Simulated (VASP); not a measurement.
Si2Mo, 3 atoms in the cell. Symmetry: I4/mmm, No. 139, tetragonal system. Conventional cell: a = 3.165 Å, b = 3.165 Å, c = 8.133 Å, α = 90.00°, β = 90.00°, γ = 90.00°. Si (site symmetry 4mm) has 5 Mo at 2.61 to 2.73 Å and 9 Si at 2.63 to 3.16 Å within 3.4 Å. Mo (site symmetry 4/mmm) has 10 Si at 2.61 to 2.73 Å and 4 Mo at 3.16 Å within 3.4 Å.  This cell differs from its parent crystal: ratio of the length along z to the lengths across it x 1.05, volume and fractional coordinates fixed.

```yaml
Program: VASP 6.6.1
Task: single point
Functional: PBE
Potentials_or_basis: VASP PAW PBE potentials, release 64 (Si, Mo_sv)
Cutoff: 520 eV
k_mesh: 22 × 22 × 22
Occupations: gaussian, width 0.15 eV
Spin: no spin polarisation
Dipole_correction: no
Further_INCAR_settings: ALGO = Normal; EDIFF = 1e-06; NBANDS = 18
```

Potentials or basis: VASP PAW PBE potentials, release 64 (Si, Mo_sv).

The run is started by

```console
$ cat potpaw_PBE.64/Si/POTCAR potpaw_PBE.64/Mo_sv/POTCAR > POTCAR
$ mpirun -np 1 vasp_std > vasp.out
```

Hardware: 1 thread of Intel(R) Xeon(R) 6975P-C (Granite Rapids), with other jobs on the host.

Estimate the wall time of this run.

Wall time 5.8 min on 1 thread of Intel(R) Xeon(R) 6975P-C (Granite Rapids) (shared host), peak memory 0.66 GiB. Counts: scf iterations 13, k points 834.
